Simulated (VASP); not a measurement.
Here is a VASP 6.6.1 calculation.

The input INCAR:

```
PREC     = Accurate       # precision mode
ENCUT    = 520            # plane-wave cutoff, eV
EDIFF    = 1E-6           # SCF threshold, eV
ISMEAR   = -1             # smearing method
SIGMA    = 0.15           # smearing width, eV
LREAL    = F              # projectors in reciprocal space
LASPH    = T              # aspherical terms in the spheres
NELM     = 80             # most SCF steps
ALGO     = Normal         # electronic algorithm
ISIF     = 2              # what is computed and relaxed
LWAVE    = F              # write WAVECAR
LCHARG   = T              # write CHGCAR
GGA      = PE             # functional
LELF     = T              # ELF
LVHAR    = T            
NBANDS   = 38             # bands
```

Contents of KPOINTS:

```
Automatic mesh
0
Gamma
  8 10 6
```

Contents of POSCAR:

```
SiNi
1.0
    5.1766382986      0.0000000000      0.0000000000
    0.0000000000      3.3551508197      0.0000000000
    0.0000000000      0.0000000000      5.6374547201
Si Ni
4 4
Direct
    0.3208622683      0.7500000000      0.0826390017
    0.1791377317      0.2500000000      0.5826390017
    0.8208622683      0.7500000000      0.4173609983
    0.6791377317      0.2500000000      0.9173609983
    0.0079803472      0.2500000000      0.1887436909
    0.4920196528      0.7500000000      0.6887436909
    0.5079803472      0.2500000000      0.3112563091
    0.9920196528      0.7500000000      0.8112563091
```

Potentials or basis: VASP PAW PBE potentials, release 64 (Si, Ni).

The run is started by

```console
$ cat potpaw_PBE.64/Si/POTCAR potpaw_PBE.64/Ni/POTCAR > POTCAR
$ mpirun -np 1 vasp_std > vasp.out
```

(1) What does it give for the pressure?

(2) What does it give for the band gap on the k mesh?

(3) Predict the largest force.

Answers

(1) 0.0 GPa.

(2) zero (bands 28 and 29 overlap by 1.76 eV).

(3) 0.010 eV/Å.

Cost: the PBE single point behind this (8 atoms in its input) took 10 min on one MPI rank of Intel Xeon Platinum 8259CL (Skylake/Cascade Lake). The host was shared with other jobs.
